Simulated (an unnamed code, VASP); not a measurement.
**Lu: VASP beside the unnamed code**

```
CELL_PARAMETERS angstrom
3.50358 0.00000 0.00000
-1.75179 3.03419 0.00000
0.00000 0.00000 5.49361
ATOMIC_POSITIONS crystal
Lu 0.33333 0.66667 0.25000
Lu 0.66667 0.33333 0.75000
```

Alike in both runs: functional r2SCAN; k mesh 15 × 15 × 8; occupations fermi-dirac, width 0.15 eV; no spin polarisation.

The unnamed code relaxed the structure, and its values are those at the end. VASP's run is a single point on that final structure, the one shown.

```csv
,VASP,unnamed code
version,VASP 6.6.1,unnamed code
potentials or method,"VASP PAW PBE potentials, release 64 (Lu)","scalar-relativistic, plane waves, PAW"
plane-wave cutoff (eV),520,500
valence electrons in the cell,50,50
```

|  | VASP | unnamed code | unnamed code less VASP |
| --- | --- | --- | --- |
| gap on the k mesh at the Fermi level (eV) | none | none | - |
| pressure (GPa) | 0.3 | 0.0 | -0.32 |

VASP's potentials were made for PBE, not for r2SCAN. A gap of «none» marks a metal or a gap that the smearing closes.

Neither program's run includes spin-orbit coupling.

How long it took:

|  | VASP | unnamed code |
| --- | --- | --- |
| wall time | not given | 22 s |
| run on | 1 core | 4 threads |
| processor | AMD EPYC 7R43 (Zen 3) | Intel Xeon Platinum 8488C (Sapphire Rapids) |
| launch command | `mpirun -np 1 vasp_std > vasp.out` | `dft run input.yaml --threads 4 --pin off --max-ram 10240MiB --backend cpu --events-out ev --progress --plain --runs-dir out` |

Each time is that of a single run on a shared host, so it is rough. The unnamed code's time covers its whole relaxation, of 4 steps. The unnamed code was a development build.
